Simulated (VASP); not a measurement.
# I: electric field gradients with r2SCAN

Crystal: I.

```
CELL_PARAMETERS angstrom
3.62750 -2.39750 0.00000
3.62750 2.39750 0.00000
0.00000 0.00000 9.78000
ATOMIC_POSITIONS crystal
I 0.84609 0.15391 0.12160
I 0.65391 0.34609 0.62160
I 0.15391 0.84609 0.87840
I 0.34609 0.65391 0.37840
```

* Program: VASP 6.6.1
* Task: electric field gradients
* Functional: r2SCAN
* Potentials or basis: VASP PAW PBE potentials, release 64 (I)
* Cutoff: 520 eV
* k mesh: 8 × 8 × 4
* Occupations: fermi-dirac, width 0.05 eV
* Spin: no spin polarisation
* Dipole correction: no
* Further INCAR settings: ALGO = Normal; EDIFF = 1e-08; NBANDS = 22

* Pressure: -0.3 GPa
* Largest force: 0.227 eV/Å
* Band gap on the k mesh: 1.18 eV (least direct gap 1.42 eV)
* Largest electric field gradient by atom: I +1169.4 V/Å²

Forces in eV/Å, atoms in the order of the input:
```
I    0.000 -0.093 -0.207
I    0.000  0.093 -0.207
I    0.000  0.093  0.207
I    0.000 -0.093  0.207
```

Stress tensor (GPa, compression positive):
```
 0.76  0.00  0.00
 0.00 -0.59  0.00
 0.00  0.00 -1.10
```

Levels at points of the mesh, in eV from the valence-band top:
```csv
k point,band 11,band 12,band 13,band 14,band 15,band 16,band 17,band 18
"(0.00, 0.00, 0.00)",-0.98,-0.48,-0.17,-0.08,1.34,2.06,5.67,6.03
"(0.50, 0.00, 0.00)",-1.36,-1.36,-0.54,-0.54,2.22,2.22,5.99,5.99
"(0.50, 0.50, 0.00)",-1.81,-1.48,-0.70,-0.33,1.19,1.69,5.54,6.44
"(0.00, 0.00, 0.50)",-0.89,-0.89,-0.12,-0.12,1.53,1.53,6.36,6.36
"(0.50, 0.00, 0.50)",-0.80,-0.80,0.00,0.00,1.60,1.60,6.40,6.40
"(0.50, 0.50, 0.50)",-1.20,-1.20,-1.03,-1.03,1.29,1.29,6.55,6.55
```

Electric field gradients, principal values (V/Å²):
| atom | least | middle | greatest (by size) |
| --- | --- | --- | --- |
| 1 I | -402.007 | -767.413 | 1169.420 |
| 2 I | -402.007 | -767.413 | 1169.420 |
| 3 I | -402.007 | -767.413 | 1169.420 |
| 4 I | -402.007 | -767.413 | 1169.420 |

Run time: 26 min on 1 thread of Oxide Virtual Turin-like Processor, with other jobs on the host, peak memory 0.38 GiB.

Caveat: without QUAD_EFG the Cq values of the log hold for a quadrupole moment of 1 mb, not for the nuclei; the PAW data sets were made with another functional, which shifts forces and pressure a little; spin-orbit coupling is left out, which moves the levels of the heavy elements. A k mesh can miss the band edges.
